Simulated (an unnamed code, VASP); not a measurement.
Sr2ReIrO6: VASP beside the unnamed code

```
CELL_PARAMETERS angstrom
0.00000 5.66677 0.00000
5.66677 0.00000 0.00000
2.83339 2.83339 -4.04575
ATOMIC_POSITIONS crystal
Re 0.50000 0.50000 0.00000
Ir 0.00000 0.00000 0.00000
O 0.19976 0.31660 0.00000
O 0.31660 0.80024 0.00000
O 0.80024 0.68340 0.00000
O 0.68340 0.19976 0.00000
O 0.25772 0.25772 0.48456
O 0.74228 0.74228 0.51544
Sr 0.75000 0.25000 0.50000
Sr 0.25000 0.75000 0.50000
```

Alike in both runs: functional PBE; k mesh 5 × 5 × 5; occupations fermi-dirac, width 0.1048 eV; no spin polarisation.

The unnamed code relaxed the structure, and its values are those at the end. VASP's run is a single point on that final structure, the one shown.

|  | VASP | unnamed code |
| --- | --- | --- |
| version | VASP 6.6.1 | unnamed code |
| potentials or method | VASP PAW PBE potentials, release 64 (Re_sv_GW, Ir_sv_GW, O, Sr_sv) | PAW plane waves |
| plane-wave cutoff (eV) | 700 | 420 |
| valence electrons in the cell | 88 | 88 |

```csv
,VASP,unnamed code,unnamed code less VASP
pressure (GPa),-3.7,-3.8,-0.15
rms of the force components (eV/Å),0.016,0.005,-0.0112
```

The unnamed code's warnings: stress scf threshold loose.

Spin-orbit coupling is off throughout.

Cost of the runs:

- unnamed code: 17 s of wall time on 2 threads of an Intel Xeon Platinum 8488C (Sapphire Rapids), started by `dft run input.yaml --threads 2 --pin off --max-ram 2560MiB --backend cpu --events-out ev --progress --plain --runs-dir out`.

Each run was timed once on a host shared with other jobs, which can slow it. The unnamed code's time covers its whole relaxation, of 5 steps. The unnamed code was a development build. These times show the scale of the cost.
